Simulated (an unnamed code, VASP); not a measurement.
## Two plane-wave programs on Ga2S

```
CELL_PARAMETERS angstrom
-2.60499 2.60499 4.05291
2.60499 -2.60499 4.05291
2.60499 2.60499 -4.05291
ATOMIC_POSITIONS crystal
Ga 0.32149 0.32149 0.00000
Ga 0.07149 0.57149 0.50000
Ga 0.42851 0.92851 0.50000
Ga 0.67851 0.67851 0.00000
S 0.00000 0.00000 0.00000
S 0.75000 0.25000 0.50000
```

Alike in both runs: functional PBE; k mesh 10 × 10 × 10; occupations gaussian, width 0.1 eV; no spin polarisation.

The unnamed code relaxed the structure, and its values are those at the end. VASP's run is a single point on that final structure, the one shown.

|  | VASP | unnamed code |
| --- | --- | --- |
| version | VASP 6.6.1 | unnamed code |
| potentials or method | VASP PAW PBE potentials, release 64 (Ga_d, S) | scalar-relativistic, plane waves, PAW |
| plane-wave cutoff (eV) | 520 | 420 |
| valence electrons in the cell | 64 | 64 |

The unnamed code gave:

| Item | Value |
| --- | --- |
| gap on the k mesh at the Fermi level (eV) | none |
| pressure (GPa) | 0.0 |
| rms of the force components (eV/Å) | 0.004 |

**Question.** Which values does VASP return?

**Answer.** gap on the k mesh at the Fermi level (eV): none; pressure (GPa): 0.2; rms of the force components (eV/Å): 0.004.

A gap of «none» marks a metal or a gap that the smearing closes.

Time and hardware:

|  | unnamed code | VASP |
| --- | --- | --- |
| wall time | 234 s | not given |
| run on | 1 thread | 1 core |
| processor | AMD EPYC (Zen 3) | virtual AMD Turin |
| launch command | `dft run input.yaml --threads 1 --pin off --max-ram 2560MiB --backend cpu --events-out ev --progress --plain --runs-dir out` | `mpirun -np 1 vasp_std > vasp.out` |

Each time is that of a single run on a shared host, so it is rough. The unnamed code's time covers its whole relaxation, of 5 steps. The unnamed code was a development build. These times show the scale of the cost.
